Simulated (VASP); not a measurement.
A run of VASP 6.6.1:

INCAR

```
SYSTEM = Hf8CuO16
ALGO = Normal
EDIFF = 1E-6
ENCUT = 520
GGA = PE
GGA_COMPAT = .FALSE.
ISIF = 2
ISMEAR = -1
LASPH = .TRUE.
LCHARG = .FALSE.
LREAL = .FALSE.
LWAVE = .FALSE.
NBANDS = 112
NELECT = 186.0
NELM = 120
PREC = Accurate
SIGMA = 0.01
```

File KPOINTS:

```
k-points
0
G
  1 1 1
  0 0 0
```

Contents of POSCAR:

```
Hf8CuO16
1.0
   -0.8929106200      5.2124939800      5.2775973300
    4.2687115500      0.0000000000      5.2725637200
    5.1616221700      5.2124939800     -0.0050336100
Hf O Cu
8 16 1
Direct
    0.4456455704      0.2640012813      0.0129256405
    0.9315845843      0.7734541103      0.5234061392
    0.0071984411      0.7860152207      0.9327638969
    0.5211012663      0.2794374364      0.4424337853
    0.0548868669      0.2347867398      0.4894739652
    0.5720891439      0.7373539150      0.9796636226
    0.4918114610      0.7208971623      0.5504125157
    0.9882876162      0.2237857703      0.0526876790
    0.1342366551      0.8469793337      0.6045180861
    0.6443130573      0.3388943195      0.1044485255
    0.1081601004      0.4181800786      0.1309473980
    0.6051701278      0.9202813219      0.6357168629
    0.3668328440      0.6588686832      0.8965082964
    0.8672584964      0.1570208697      0.3917672095
    0.3909345438      0.0917750242      0.3668541151
    0.8995729802      0.5854345362      0.8604312556
    0.3019770110      0.0175132229      0.0581999609
    0.8011648621      0.5252110507      0.5602150150
    0.0570136283      0.1191316878      0.8006205343
    0.5718737500      0.6211588010      0.2955453626
    0.1972851280      0.4740270901      0.4673502792
    0.7013631794      0.9827516981      0.9345931103
    0.4458460864      0.3857634255      0.6978601283
    0.9311405457      0.8820348069      0.2021194431
    0.2310222051      0.6687696114      0.1875004331
```

Potentials or basis: VASP PAW PBE potentials, release 64 (Hf_pv, O, Cu).

Launch:

```sh
$ cat potpaw_PBE.64/Hf_pv/POTCAR potpaw_PBE.64/O/POTCAR potpaw_PBE.64/Cu/POTCAR > POTCAR
$ mpirun -np 1 vasp_gam > vasp.out
```

Hardware: 1 thread of Intel Xeon 8481C (shared host).

Problem. How long does it take, and how much memory?

Solution. Run time: 2.2 min on 1 thread of Intel Xeon 8481C (shared host), peak memory 0.38 GiB. Counts: scf iterations 21, k points 1.
